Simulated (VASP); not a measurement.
# WSeS in VASP: notebook, part 2 of 2

VASP 6.6.1. The steps go on from the part before.

## 3. Single point, PBE+D3(BJ)

This run uses another cell than the first one.

INCAR

```
PREC     = Accurate       # precision mode
ENCUT    = 400            # plane-wave cutoff, eV
EDIFF    = 1E-6           # SCF threshold, eV
ISMEAR   = 0              # smearing method
SIGMA    = 0.02           # smearing width, eV
LREAL    = False          # projectors in reciprocal space
LASPH    = True           # aspherical terms in the spheres
NELM     = 120            # most SCF steps
ALGO     = Normal         # electronic algorithm
ISIF     = 2              # what is computed and relaxed
LWAVE    = False          # write WAVECAR
LCHARG   = False          # write CHGCAR
LDIPOL   = True         
IDIPOL   = 3            
DIPOL    = 0.5 0.5 0.500
GGA      = PE             # functional
IVDW     = 12             # dispersion correction
NBANDS   = 20             # bands
GGA_COMPAT= False        
NELMDL   = -8
```

KPOINTS

```
Automatic mesh
0
Gamma
  12 12 1
```

POSCAR

```
WSeS
1.0
    3.2640000000      0.0000000000      0.0000000000
   -1.6320000000      2.8267069180      0.0000000000
    0.0000000000      0.0000000000     32.0000000000
W S Se
1 1 1
Direct
    0.0000000000      0.0000000000      0.5019279004
    0.3333333333      0.6666666667      0.5518024238
    0.3333333333      0.6666666667      0.4463649238
```

Potentials or basis: VASP PAW PBE potentials, release 64 (W_sv, S, Se).

On the command line:

```sh
$ cat potpaw_PBE.64/W_sv/POTCAR potpaw_PBE.64/S/POTCAR potpaw_PBE.64/Se/POTCAR > POTCAR
$ mpirun -np 1 vasp_std > vasp.out
```

It took 2.4 min on 1 thread of Intel Xeon (Emerald Rapids), shared host; peak memory 0.38 GiB.

The run converged. Its results:

```yaml
Free_energy: -23.4784 eV
Largest_force: 1.178 eV/Å
Band_gap_on_the_k_mesh: 1.60 eV (least direct gap 1.78 eV)
Dispersion_energy_per_atom: -0.311 eV
```

Forces in eV/Å, atoms in the order of the input:
```
W    0.000  0.000  0.007
S    0.000  0.000 -1.178
Se   0.000  0.000  1.170
```

Levels at points of the mesh, in eV from the valence-band top:
```
           k point  band 10  band 11  band 12  band 13  band 14  band 15  band 16  band 17
(0.00, 0.00, 0.00)    -2.35    -1.07    -1.07    -0.27     2.75     2.75     2.94     2.94
(0.50, 0.00, 0.00)    -2.97    -2.26    -0.93    -0.91     2.59     2.81     3.63     4.19
```

Caveat: spin-orbit coupling is left out, which moves the levels of the heavy elements.

## 4. Single point, PBE+D3(BJ)

This run uses another cell than the first one.

INCAR

```
PREC = Accurate
ENCUT = 400
EDIFF = 1E-6
ISMEAR = 0
SIGMA = 0.02
LREAL = F
LASPH = T
NELM = 120
ALGO = Normal
ISIF = 2
LWAVE = F
LCHARG = T
LDIPOL = T
IDIPOL = 3
DIPOL = 0.5 0.5 0.500
GGA = PE
IVDW = 12
LELF = T
LVHAR = T
LVACPOTAV = T
NBANDS = 20
GGA_COMPAT = F
NELMDL = -8
```

KPOINTS is that of step 3.

POSCAR

```
WSeS
1.0
    3.3500000000      0.0000000000      0.0000000000
   -1.6750000000      2.9011851027      0.0000000000
    0.0000000000      0.0000000000     32.0000000000
W S Se
1 1 1
Direct
    0.0000000000      0.0000000000      0.5019279004
    0.3333333333      0.6666666667      0.5518024238
    0.3333333333      0.6666666667      0.4463649238
```

Potentials or basis: VASP PAW PBE potentials, release 64 (W_sv, S, Se).

On the command line:

```sh
$ cat potpaw_PBE.64/W_sv/POTCAR potpaw_PBE.64/S/POTCAR potpaw_PBE.64/Se/POTCAR > POTCAR
$ mpirun -np 1 vasp_std > vasp.out
```

OUTCAR:

```text
PREC = Accurate
   ENCUT = 400
   EDIFF = 1E-6
   ISMEAR = 0
   LREAL = F
   LASPH = T
   NELM = 120
   ISIF = 2
   GGA = PE
   IVDW = 12
   NELMDL = -8
 IVDW          = 12

 ion  position               nearest neighbor table
   1  0.000  0.000  0.502-   2 2.51   2 2.51   2 2.51   3 2.63   3 2.63   3 2.63
   2  0.333  0.667  0.552-   1 2.51   1 2.51   1 2.51
   3  0.333  0.667  0.446-   1 2.63   1 2.63   1 2.63

  LATTYP: Found a hexagonal cell.
 ALAT       =     3.3500000000
 C/A-ratio  =     9.5522388060

  Lattice vectors:

 A1 = (   3.3500000000,   0.0000000000,   0.0000000000)
 A2 = (  -1.6750000000,   2.9011851027,   0.0000000000)
 A3 = (   0.0000000000,   0.0000000000,  32.0000000000)

Analysis of symmetry for initial positions (statically):
=====================================================================
 Subroutine PRICEL returns:
 Original cell was already a primitive cell.

 Routine SETGRP: Setting up the symmetry group for a
[... 163 lines left out ...]
  free energy    TOTEN  =       -22.39671280 eV

  energy without entropy =      -22.39671280  energy(sigma->0) =      -22.39671280

 E-fermi :  -2.9355     XC(G=0):  -2.4471

 val. band max:       -3.2317825421   @ k =   0.3333   0.3333   0.0000
 cond. band min:      -1.7135595134   @ k =   0.3333   0.3333   0.0000
 fundamental gap:      1.5182230287
 Fermi energy:        -2.9354703223

 k-point     1 :       0.0000    0.0000    0.0000
  band No.  band energies     occupation
      1     -77.5196      2.00000
      2     -41.6567      2.00000
      3     -41.5860      2.00000
      4     -41.5860      2.00000
      5     -17.4193      2.00000
      6     -16.2073      2.00000
[... 426 lines left out ...]
     19       3.2100      0.00000
     20       5.6365      0.00000

------------------------ aborting loop because EDIFF is reached ----------------------------------------

 Edisp (eV)   -0.88374

 E8    (eV) :    -0.4091

  FORCE on cell =-STRESS in cart. coord.  units (eV):
  Direction    XX          YY          ZZ          XY          YZ          ZX
  --------------------------------------------------------------------------------------
  -------------------------------------------------------------------------------------
  Total      -5.07706    -5.07706    -5.33718     0.00000    -0.00000     0.00000
  in kB     -26.15490   -26.15490   -27.49490     0.00000    -0.00000     0.00000
  external pressure =      -26.60 kB  Pullay stress =        0.00 kB

 VOLUME and BASIS-vectors are now :
 -----------------------------------------------------------------------------
  energy-cutoff  :      400.00
  volume of cell :      311.01
      direct lattice vectors                 reciprocal lattice vectors
     3.350000000  0.000000000  0.000000000     0.298507463  0.172343364  0.000000000
    -1.675000000  2.901185103  0.000000000     0.000000000  0.344686728  0.000000000
     0.000000000  0.000000000 32.000000000     0.000000000  0.000000000  0.031250000

 POSITION                                       TOTAL-FORCE (eV/Angst)
 -----------------------------------------------------------------------------------
      0.00000      0.00000     16.06169        -0.000000      0.000000      0.005255
     -0.00000      1.93412     17.65768        -0.000000      0.000000     -1.577254
     -0.00000      1.93412     14.28368         0.000000     -0.000000      1.571999
 -----------------------------------------------------------------------------------
    total drift:                                0.000000     -0.000000      0.000140

  FREE ENERGIE OF THE ION-ELECTRON SYSTEM (eV)
  ---------------------------------------------------
  free  energy   TOTEN  =       -23.2804560106 eV

  energy  without entropy=      -23.2804560106  energy(sigma->0) =      -23.28045601

 vacuum level on the upper side and lower side of the slab         2.521         1.811
```

Run time: 2.1 min. Hardware: 1 thread of Intel Xeon (Emerald Rapids), shared host; peak memory 0.39 GiB.

What came out:

```yaml
Free_energy: -23.2805 eV
Largest_force: 1.577 eV/Å
Band_gap_on_the_k_mesh: 1.52 eV
Dispersion_energy_per_atom: -0.295 eV
```

Forces on the atoms (eV/Å):
```
W    0.000  0.000  0.005
S    0.000  0.000 -1.577
Se   0.000  0.000  1.572
```

Levels at points of the mesh, in eV from the valence-band top:
```csv
k point,band 11,band 12,band 13,band 14,band 15,band 16
"(0.00, 0.00, 0.00)",-1.18,-1.18,-0.10,2.55,2.55,2.69
"(0.50, 0.00, 0.00)",-2.09,-1.04,-0.84,2.28,2.59,3.44
```

Caveat: spin-orbit coupling is left out, which moves the levels of the heavy elements.

## 5. Single point, PBE+D3(BJ)

This run uses another cell than the first one.

INCAR

```
SYSTEM = WSeS
ALGO = Normal
DIPOL = 0.5 0.5 0.500
EDIFF = 1E-6
ENCUT = 400
GGA = PE
GGA_COMPAT = .False.
IDIPOL = 3
ISIF = 2
ISMEAR = 0
IVDW = 12
LASPH = .True.
LCHARG = .False.
LDIPOL = .True.
LREAL = .False.
LWAVE = .False.
NBANDS = 20
NELM = 120
NELMDL = -8
PREC = Accurate
SIGMA = 0.02
```

KPOINTS

```
k-points
0
Gamma
  12 12 1
  0 0 0
```

POSCAR

```
WSeS
1.0
    3.2220000000      0.0000000000      0.0000000000
   -1.6110000000      2.7903338510      0.0000000000
    0.0000000000      0.0000000000     32.0000000000
W S Se
1 1 1
Direct
    0.0000000000      0.0000000000      0.5016893361
    0.3333333333      0.6666666667      0.5473805488
    0.3333333333      0.6666666667      0.4507867988
```

Potentials or basis: VASP PAW PBE potentials, release 64 (W_sv, S, Se).

On the command line:

```sh
$ cat potpaw_PBE.64/W_sv/POTCAR potpaw_PBE.64/S/POTCAR potpaw_PBE.64/Se/POTCAR > POTCAR
$ mpirun -np 1 vasp_std > vasp.out
```

OUTCAR:

```text
SYSTEM = WSeS
   EDIFF = 1E-6
   ENCUT = 400
   GGA = PE
   ISIF = 2
   ISMEAR = 0
   IVDW = 12
   LASPH = .True.
   LREAL = .False.
   NELM = 120
   NELMDL = -8
   PREC = Accurate
 IVDW          = 12

 ion  position               nearest neighbor table
   1  0.000  0.000  0.502-   2 2.37   2 2.37   2 2.37   3 2.47   3 2.47   3 2.47
   2  0.333  0.667  0.547-   1 2.37   1 2.37   1 2.37
   3  0.333  0.667  0.451-   1 2.47   1 2.47   1 2.47

  LATTYP: Found a hexagonal cell.
 ALAT       =     3.2220000000
 C/A-ratio  =     9.9317194289

[... 630 lines left out ...]

  FORCE on cell =-STRESS in cart. coord.  units (eV):
  Direction    XX          YY          ZZ          XY          YZ          ZX
  --------------------------------------------------------------------------------------
  -------------------------------------------------------------------------------------
  Total       2.16684     2.16684     5.48601     0.00000     0.00000     0.00000
  in kB      12.06717    12.06717    30.55170     0.00000     0.00000     0.00000
  external pressure =       18.23 kB  Pullay stress =        0.00 kB

 VOLUME and BASIS-vectors are now :
 -----------------------------------------------------------------------------
  energy-cutoff  :      400.00
  volume of cell :      287.69
      direct lattice vectors                 reciprocal lattice vectors
     3.222000000  0.000000000  0.000000000     0.310366232  0.179190028  0.000000000
    -1.611000000  2.790333851  0.000000000     0.000000000  0.358380055  0.000000000
     0.000000000  0.000000000 32.000000000     0.000000000  0.000000000  0.031250000

 POSITION                                       TOTAL-FORCE (eV/Angst)
 -----------------------------------------------------------------------------------
      0.00000      0.00000     16.05406        -0.000000      0.000000      0.158534
     -0.00000      1.86022     17.51618         0.000000     -0.000000      1.700226
     -0.00000      1.86022     14.42518         0.000000     -0.000000     -1.858760
 -----------------------------------------------------------------------------------
    total drift:                                0.000000     -0.000000      0.000296

  FREE ENERGIE OF THE ION-ELECTRON SYSTEM (eV)
  ---------------------------------------------------
  free  energy   TOTEN  =       -23.4308264116 eV

  energy  without entropy=      -23.4308264116  energy(sigma->0) =      -23.43082641

 vacuum level on the upper side and lower side of the slab         2.660         1.996
```

Run time: 2 min. Hardware: 1 thread of Intel Xeon 8481C, shared host; peak memory 0.38 GiB.

What came out:

- Free energy: -23.4308 eV
- Largest force: 1.859 eV/Å
- Band gap on the k mesh: 1.38 eV (least direct gap 1.61 eV)
- Dispersion energy per atom: -0.330 eV

Forces in eV/Å, atoms in the order of the input:
```
W    0.000  0.000  0.159
S    0.000  0.000  1.700
Se   0.000  0.000 -1.859
```

Caveat: spin-orbit coupling is left out, which moves the levels of the heavy elements.

## 6. The runs side by side

| cell | gap on the mesh (eV) | largest force (eV/Å) |
| --- | --- | --- |
| a = 3.307, b = 3.307, c = 32.000 Å, angles 90.0, 90.0, 120.0°, 3 atoms, atomic positions A | 1.52 | 0.53 |
| a = 3.264, b = 3.264, c = 32.000 Å, angles 90.0, 90.0, 120.0°, 3 atoms, atomic positions B | 1.60 | 1.18 |
| a = 3.350, b = 3.350, c = 32.000 Å, angles 90.0, 90.0, 120.0°, 3 atoms, atomic positions B | 1.52 | 1.58 |
| a = 3.222, b = 3.222, c = 32.000 Å, angles 90.0, 90.0, 120.0°, 3 atoms, atomic positions C | 1.38 | 1.86 |

Alike in all rows: task single point; level PBE+D3(BJ); potentials or basis VASP PAW PBE potentials, release 64 (W_sv, S, Se); no spin polarisation; k mesh 12 × 12 × 1; cutoff (eV) 400; smearing gaussian 0.02 eV.

Caveats: spin-orbit coupling is left out, which moves the levels of the heavy elements.

Total energies depend on the potentials used, so only differences within one code and one set of settings carry meaning.
